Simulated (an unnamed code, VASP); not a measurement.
**Two plane-wave programs on Mn**

```
Mn
1.0
     3.79912    0.00000    0.00000
    -1.89956    3.29014    0.00000
     0.00000    0.00000    2.38283
Mn
3
Direct
  0.00000 0.00000 0.00000
  0.33333 0.66667 0.50000
  0.66667 0.33333 0.50000
```

Alike in both runs: task single point; functional PBE; k mesh 12 × 12 × 17; occupations fermi-dirac, width 0.1 eV; no spin polarisation.

```csv
,VASP,unnamed code
version,VASP 6.6.1,unnamed code
potentials or method,"VASP PAW PBE potentials, release 64 (Mn_sv)","plane waves (420 eV) with PAW, scalar-relativistic"
plane-wave cutoff (eV),680,420
valence electrons in the cell,45,45
```

VASP gave:

```
pressure (GPa)                                                : 25.6
traceless stress, the component that is largest in VASP (GPa) : -1.06
```

Q: Which values does the unnamed code return?

A: Pressure (GPa): 27.3; traceless stress, the component that is largest in VASP (GPa): -1.00.

The functional is the same, so the differences come from potentials, cutoffs and numerics.
